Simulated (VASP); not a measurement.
# CoSi8Ni3 (Pm-3m) in VASP: single point with r2SCAN

Aim: the single point of CoSi8Ni3 with r2SCAN.

All numbers are computed with VASP 6.6.1; they aren't measurements. Logs are shortened: lines on timing, memory, paths and dates and some standing lists are left out, and cuts for length are marked.

### 1 The cell of the first run

The structure is cubic, space group Pm-3m (No. 221). Conventional cell: a = 5.410 Å, b = 5.410 Å, c = 5.410 Å, α = 90.00°, β = 90.00°, γ = 90.00°. Co (site symmetry m-3m) has 8 Si at 2.32 Å within 3.1 Å. Within 3.1 Å of Si (site symmetry 3m) lie 1 Co at 2.32 Å and 3 Ni at 2.35 Å and 6 Si at 2.68 to 2.73 Å. Ni (site symmetry 4/mmm) has 8 Si at 2.35 Å within 3.1 Å.

### 2 Single point, r2SCAN

Input file POSCAR:

```
CoSi8Ni3
1.0
    5.4096442000      0.0000000000      0.0000000000
    0.0000000000      5.4096442000      0.0000000000
    0.0000000000      0.0000000000      5.4096442000
Co Si Ni
1 8 3
Direct
    0.5000000000      0.5000000000      0.5000000000
    0.7480230000      0.2519770000      0.2519770000
    0.2519770000      0.2519770000      0.7480230000
    0.7480230000      0.7480230000      0.7480230000
    0.2519770000      0.7480230000      0.2519770000
    0.2519770000      0.7480230000      0.7480230000
    0.7480230000      0.7480230000      0.2519770000
    0.2519770000      0.2519770000      0.2519770000
    0.7480230000      0.2519770000      0.7480230000
    0.5000000000      0.0000000000      0.0000000000
    0.0000000000      0.0000000000      0.5000000000
    0.0000000000      0.5000000000      0.0000000000
```

Input file INCAR.step1:

```
PREC     = Accurate       # precision mode
ENCUT    = 520            # plane-wave cutoff, eV
ISMEAR   = 0              # smearing method
SIGMA    = 0.1            # smearing width, eV
LREAL    = False          # projectors in reciprocal space
LASPH    = True           # aspherical terms in the spheres
NELM     = 80             # most SCF steps
NBANDS   = 48             # bands
GGA      = PE             # functional
ALGO     = Normal         # electronic algorithm
EDIFF    = 1E-4           # SCF threshold, eV
LWAVE    = True           # write WAVECAR
LCHARG   = False          # write CHGCAR
```

Input file INCAR.step2:

```
PREC     = Accurate       # precision mode
ENCUT    = 520            # plane-wave cutoff, eV
EDIFF    = 1E-6           # SCF threshold, eV
ISMEAR   = 0              # smearing method
SIGMA    = 0.1            # smearing width, eV
LREAL    = False          # projectors in reciprocal space
LASPH    = True           # aspherical terms in the spheres
NELM     = 80             # most SCF steps
ALGO     = Normal         # electronic algorithm
ISIF     = 2              # what is computed and relaxed
LWAVE    = False          # write WAVECAR
LCHARG   = False          # write CHGCAR
METAGGA  = R2SCAN         # meta-GGA
LMIXTAU  = True         
NBANDS   = 48             # bands
ISTART   = 1
```

Input file KPOINTS:

```
regular mesh
0
Gamma
  8 8 8
```

Potentials or basis: VASP PAW PBE potentials, release 64 (Co, Si, Ni).

Started as:

```bash
$ cat potpaw_PBE.64/Co/POTCAR potpaw_PBE.64/Si/POTCAR potpaw_PBE.64/Ni/POTCAR > POTCAR
$ cp INCAR.step1 INCAR
$ mpirun -np 1 vasp_std > vasp.out
$ cp INCAR.step2 INCAR
$ mpirun -np 1 vasp_std > vasp.out
```

OUTCAR:

```text
PREC = Accurate
   ENCUT = 520
   EDIFF = 1E-6
   ISMEAR = 0
   LREAL = False
   LASPH = True
   NELM = 80
   ISIF = 2
   METAGGA = R2SCAN
   ISTART = 1

 ion  position               nearest neighbor table
   1  0.500  0.500  0.500-   2 2.32   3 2.32   4 2.32   5 2.32   6 2.32   7 2.32   8 2.32   9 2.32

   2  0.748  0.252  0.252-   1 2.32  10 2.35  12 2.35  11 2.35   7 2.68   8 2.68   9 2.68   8 2.73
                             9 2.73   7 2.73
   3  0.252  0.252  0.748-   1 2.32  10 2.35  12 2.35  11 2.35   6 2.68   8 2.68   9 2.68   8 2.73
                             6 2.73   9 2.73
   4  0.748  0.748  0.748-   1 2.32  10 2.35  12 2.35  11 2.35   6 2.68   7 2.68   9 2.68   9 2.73
                             7 2.73   6 2.73
   5  0.252  0.748  0.252-   1 2.32  10 2.35  12 2.35  11 2.35   6 2.68   7 2.68   8 2.68   8 2.73
                             6 2.73   7 2.73
   6  0.252  0.748  0.748-   1 2.32  10 2.35  12 2.35  11 2.35   3 2.68   4 2.68   5 2.68   5 2.73
                             3 2.73   4 2.73
   7  0.748  0.748  0.252-   1 2.32  10 2.35  12 2.35  11 2.35   2 2.68   4 2.68   5 2.68   2 2.73
                             5 2.73   4 2.73
   8  0.252  0.252  0.252-   1 2.32  10 2.35  12 2.35  11 2.35   2 2.68   3 2.68   5 2.68   3 2.73
                             5 2.73   2 2.73
   9  0.748  0.252  0.748-   1 2.32  10 2.35  12 2.35  11 2.35   2 2.68   3 2.68   4 2.68   2 2.73
                             3 2.73   4 2.73
  10  0.500  0.000  0.000-   2 2.35   3 2.35   4 2.35   5 2.35   6 2.35   7 2.35   8 2.35   9 2.35

  11  0.000  0.000  0.500-   2 2.35   3 2.35   4 2.35   5 2.35   6 2.35   7 2.35   8 2.35   9 2.35

  12  0.000  0.500  0.000-   2 2.35   3 2.35   4 2.35   5 2.35   6 2.35   7 2.35   8 2.35   9 2.35

  LATTYP: Found a simple cubic cell.
 ALAT       =     5.4096442000

  Lattice vectors:

 A1 = (   5.4096442000,   0.0000000000,   0.0000000000)
 A2 = (   0.0000000000,   5.4096442000,   0.0000000000)
 A3 = (   0.0000000000,   0.0000000000,   5.4096442000)

Analysis of symmetry for initial positions (statically):
=====================================================================
 Subroutine PRICEL returns:
 Original cell was already a primitive cell.

 Routine SETGRP: Setting up the symmetry group for a
 simple cubic supercell.

 Subroutine GETGRP returns: Found 48 space group operations
 (whereof 48 operations were pure point group operations)
 out of a pool of 48 trial point group operations.

The static configuration has the point symmetry O_h .

Analysis of symmetry for dynamics (positions and initial velocities):
=====================================================================
 Subroutine PRICEL returns:
 Original cell was already a primitive cell.

 Routine SETGRP: Setting up the symmetry group for a
 simple cubic supercell.

 Subroutine GETGRP returns: Found 48 space group operations
 (whereof 48 operations were pure point group operations)
 out of a pool of 48 trial point group operations.

The dynamic configuration has the point symmetry O_h .

 Subroutine INISYM returns: Found 48 space group operations
 (whereof 48 operations are pure point group operations),
 and found     1 'primitive' translations

----------------------------------------------------------------------------------------

                                     Primitive cell

  volume of cell :     158.3092

  direct lattice vectors                    reciprocal lattice vectors
     5.409644200  0.000000000  0.000000000     0.184855041  0.000000000  0.000000000
     0.000000000  5.409644200  0.000000000     0.000000000  0.184855041  0.000000000
     0.000000000  0.000000000  5.409644200     0.000000000  0.000000000  0.184855041

  length of vectors
     5.409644200  5.409644200  5.409644200     0.184855041  0.184855041  0.184855041

  position of ions in fractional coordinates (direct lattice)
     0.500000000  0.500000000  0.500000000
     0.748023000  0.251977000  0.251977000
     0.251977000  0.251977000  0.748023000
     0.748023000  0.748023000  0.748023000
     0.251977000  0.748023000  0.251977000
     0.251977000  0.748023000  0.748023000
     0.748023000  0.748023000  0.251977000
     0.251977000  0.251977000  0.251977000
     0.748023000  0.251977000  0.748023000
[... 30 lines left out ...]
     0.023106880  0.000000000  0.000000000     0.125000000  0.000000000  0.000000000
     0.000000000  0.023106880  0.000000000     0.000000000  0.125000000  0.000000000
     0.000000000  0.000000000  0.023106880     0.000000000  0.000000000  0.125000000

  Length of vectors
     0.023106880  0.023106880  0.023106880

  Shift w.r.t. Gamma in fractional coordinates (k-lattice)
     0.000000000  0.000000000  0.000000000

 Subroutine IBZKPT returns following result:
 ===========================================

 Found     35 irreducible k-points:

 Following reciprocal coordinates:
            Coordinates               Weight
  0.000000  0.000000  0.000000      1.000000
  0.125000  0.000000  0.000000      6.000000
  0.250000  0.000000  0.000000      6.000000
  0.375000  0.000000  0.000000      6.000000
  0.500000  0.000000  0.000000      3.000000
  0.125000  0.125000  0.000000     12.000000
[... 16 lines left out ...]
  0.375000  0.375000  0.125000     24.000000
  0.500000  0.375000  0.125000     24.000000
 [... further k-points ...]
   k-points           NKPTS =     35   k-points in BZ     NKDIM =     35   number of bands    NBANDS=     48
   number of dos      NEDOS =    301   number of ions     NIONS =     12
   total plane-waves  NPLWV =  64000
   dimension x,y,z NGX =    40 NGY =   40 NGZ =   40
   dimension x,y,z NGXF=    80 NGYF=   80 NGZF=   80
   ions per type =               1   8   3
   NGX,Y,Z   is equivalent  to a cutoff of  12.29, 12.29, 12.29 a.u.
   NGXF,Y,Z  is equivalent  to a cutoff of  24.59, 24.59, 24.59 a.u.
 SYSTEM =  unknown system
   PREC   = accura    normal or accurate (medium, high low for compatibility)
   ISTART =      1    job   : 0-new  1-cont  2-samecut
   ICHARG =      0    charge: 1-file 2-atom 10-const
   ISPIN  =      1    spin polarized calculation?
   LNONCOLLINEAR =      F non collinear calculations
   LSORBIT =      F    spin-orbit coupling
   LASPH  =      T    aspherical Exc in radial PAW
   ENCUT  =  520.0 eV  38.22 Ry    6.18 a.u.  10.06 10.06 10.06*2*pi/ulx,y,z
   NELM   =     80;   NELMIN=  2; NELMDL=  0     # of ELM steps
   EDIFF  = 0.1E-05   stopping-criterion for ELM
   LREAL  =      F    real-space projection
   EDIFFG = 0.1E-04   stopping-criterion for IOM
   NSW    =      0    number of steps for IOM
   IBRION =     -1    ionic relax: 0-MD 1-quasi-New 2-CG
   NFREE  =      0    steps in history (QN), initial steepest desc. (CG)
   ISIF   =      2    stress and relaxation
   ISYM   =      2    0-nonsym 1-usesym 2-fastsym
   POTIM  = 0.5000    time-step for ionic-motion
   TEBEG  =    0.0;   TEEND  =   0.0 temperature during run
   PSTRESS=    0.0 pullay stress
   NELECT =      71.0000    total number of electrons
   NUPDOWN=      -1.0000    fix difference up-down
   EMIN   =  10.00;   EMAX   =-10.00  energy-range for DOS
   EFERMI =   0.00;   METHOD = LEGACY
   ISMEAR =     0;   SIGMA  =   0.10  broadening in eV -4-tet -1-fermi 0-gaus
   EFERMI_NEDOS =   21; number of points for ismear=-14 and -15
   IALGO  =     38    algorithm
   IMIX   =      4    mixing-type and parameters
     AMIX     =   0.40;   BMIX     =  1.00
     AMIX_MAG =   1.60;   BMIX_MAG =  1.00
  volume/ion in A,a.u.               =      13.19        89.03
  Fermi-wavevector in a.u.,A,eV,Ry     =   1.253119  2.368051 21.365320  1.570307
  Thomas-Fermi vector in A             =   2.386987
   LORBIT       =      0    0 simple, 1 ext, 2 COOP (PROOUT), +10 PAW based schemes
   METAGGA = R2SCAN    functional components
   LHFCALC =     F    Hartree Fock is set to
   AEXX    =    0.0000 exact exchange contribution
   IVDW    =     0    specifies the selected vdW correction
   LEPSILON=     F    determine dielectric tensor
   LRPA    =     F    only Hartree local field effects (RPA)
 non-spin polarized calculation
 Gauss-broadening in eV      SIGMA  =   0.10
  energy-cutoff  :      520.00
  volume of cell :      158.31
 maximum number of plane-waves:      4337
   NGX = 21   NGY = 21   NGZ = 21

 number of electron      71.0000022 magnetization

 Free energy of the ion-electron system (eV)
  ---------------------------------------------------
  ext. energy  EPLUGINS =         0.00000000
  ---------------------------------------------------
  free energy    TOTEN  =      -123.96062451 eV

  energy without entropy =     -123.94564816  energy(sigma->0) =     -123.95313633

 E-fermi :  10.3516     XC(G=0): -12.3694

 val. band max:       10.3473643851   @ k =   0.2500   0.2500   0.2500
 cond. band min:      10.3596003904   @ k =   0.2500   0.0000   0.0000
 fundamental gap:      0.0122360053
 Fermi energy:        10.3515761765

 k-point     1 :       0.0000    0.0000    0.0000
  band No.  band energies     occupation
      1      -4.1142      2.00000
      2       0.0983      2.00000
      3       0.0983      2.00000
      4       0.0983      2.00000
      5       1.9345      2.00000
      6       1.9345      2.00000
[... 1189 lines left out ...]
     46      14.3430      0.00000
     47      15.3567      0.00000

 [... further k-points ...]

 [bands above 47 left out]

------------------------ aborting loop because EDIFF is reached ----------------------------------------

  FORCE on cell =-STRESS in cart. coord.  units (eV):
  Direction    XX          YY          ZZ          XY          YZ          ZX
  --------------------------------------------------------------------------------------
  -------------------------------------------------------------------------------------
  Total       -5.3614320     -5.3614320     -5.3614320      0.0000000      0.0000000     -0.0000000
  in kB      -54.2606855    -54.2606855    -54.2606855      0.0000000      0.0000000     -0.0000000
  external PRESSURE =     -54.2606855 kB  Pullay stress =       0.0000000 kB

 VOLUME and BASIS-vectors are now :
 -----------------------------------------------------------------------------
  energy-cutoff  :      520.00
  volume of cell :      158.31
      direct lattice vectors                 reciprocal lattice vectors
     5.409644200  0.000000000  0.000000000     0.184855041  0.000000000  0.000000000
     0.000000000  5.409644200  0.000000000     0.000000000  0.184855041  0.000000000
     0.000000000  0.000000000  5.409644200     0.000000000  0.000000000  0.184855041

 POSITION                                       TOTAL-FORCE (eV/Angst)
 -----------------------------------------------------------------------------------
      2.70482      2.70482      2.70482         0.000000      0.000000      0.000000
      4.04654      1.36311      1.36311        -0.002839      0.002839      0.002839
      1.36311      1.36311      4.04654         0.002839      0.002839     -0.002839
      4.04654      4.04654      4.04654        -0.002839     -0.002839     -0.002839
      1.36311      4.04654      1.36311         0.002839     -0.002839      0.002839
      1.36311      4.04654      4.04654         0.002839     -0.002839     -0.002839
      4.04654      4.04654      1.36311        -0.002839     -0.002839      0.002839
      1.36311      1.36311      1.36311         0.002839      0.002839      0.002839
      4.04654      1.36311      4.04654        -0.002839      0.002839     -0.002839
      2.70482      0.00000      0.00000         0.000000      0.000000      0.000000
      0.00000      0.00000      2.70482         0.000000      0.000000      0.000000
      0.00000      2.70482      0.00000         0.000000      0.000000      0.000000
 -----------------------------------------------------------------------------------
    total drift:                               -0.000000      0.000000     -0.000000

  FREE ENERGIE OF THE ION-ELECTRON SYSTEM (eV)
  ---------------------------------------------------
  free  energy   TOTEN  =      -123.9606245131 eV

  energy  without entropy=     -123.9456481564  energy(sigma->0) =     -123.95313633
```

It took 24 min on 1 thread of AMD EPYC 7R43 (Zen 3), shared host; peak memory 0.37 GiB.

What came out:

```
Free energy            : -123.9606 eV
Pressure               : -5.4 GPa
Largest force          : 0.005 eV/Å
Band gap on the k mesh : zero (an odd number of electrons rules out a gap without spin polarisation)
```

Forces in eV/Å, atoms in the order of the input:
```
Co   0.000  0.000  0.000
Si  -0.003  0.003  0.003
Si   0.003  0.003 -0.003
Si  -0.003 -0.003 -0.003
Si   0.003 -0.003  0.003
Si   0.003 -0.003 -0.003
Si  -0.003 -0.003  0.003
Si   0.003  0.003  0.003
Si  -0.003  0.003 -0.003
Ni   0.000  0.000  0.000
Ni   0.000  0.000  0.000
Ni   0.000  0.000  0.000
```

Levels at points of the mesh, in eV from the Fermi level:
```tsv
k point	band 33	band 34	band 35	band 36	band 37	band 38	band 39	band 40
(0.00, 0.00, 0.00)	-2.58	-0.03	-0.03	-0.03	0.12	1.79	1.79	1.83
(0.50, 0.00, 0.00)	-1.69	-1.48	-1.48	-1.46	-0.26	0.25	2.25	2.37
(0.50, 0.50, 0.00)	-1.18	-1.18	-1.15	-0.75	1.20	1.20	1.47	1.69
(0.50, 0.50, 0.50)	-1.43	-1.43	-1.40	-1.40	1.94	1.94	1.94	2.17
```

Caveat: the cell stands under tension; the PAW data sets were made with another functional, which shifts forces and pressure a little; an odd number of electrons without spin polarisation forces a metal; a magnetic or distorted state may lie lower. Spin polarisation is off, so any magnetic state and its effect on volume and gap are missing.
